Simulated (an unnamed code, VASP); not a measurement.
# C3N4: VASP beside the unnamed code

```xyz
7
Lattice="2.3879 1.3787 3.2174 -2.3879 1.3787 3.2174 0.0000 -2.7573 3.2174" Properties=species:S:1:pos:R:3 pbc="T T T"
C     0.0000    1.2997    3.2157
C     1.1255   -0.6498    3.2157
C    -1.1255   -0.6498    3.2157
N     1.1698    0.6754    3.2169
N     0.0000   -1.3508    3.2169
N     0.0000    0.0000    6.4252
N    -1.1698    0.6754    3.2169
```

Alike in both runs: task single point; functional r2SCAN; k mesh 6 × 6 × 6; occupations gaussian, width 0.02 eV; no spin polarisation.

|  | VASP | unnamed code |
| --- | --- | --- |
| version | VASP 6.6.1 | unnamed code |
| potentials or method | VASP PAW PBE potentials, release 64 (C, N), cutoff 520 eV | scalar-relativistic, plane waves, PAW |
| valence electrons in the cell | 32 | 32 |

VASP gave:

```
gap on the k mesh at the Fermi level (eV) : 1.64
least direct gap on the mesh (eV)         : 1.64
```

Task: Estimate the unnamed code's values.

Result: gap on the k mesh at the Fermi level (eV): 1.67; least direct gap on the mesh (eV): 1.67.

VASP's potentials were made for PBE, not for r2SCAN.

Time and hardware:

- unnamed code: 13 s of wall time on 2 threads of an Arm Neoverse V1, started by `dft run input.yaml --threads 2 --pin off --max-ram 5120MiB --backend cpu --events-out ev --progress --plain --runs-dir out`.

Each run was timed once on a host shared with other jobs, which can slow it. A run may also have computed things that aren't shown. The unnamed code was a development build. These times show the scale of the cost.
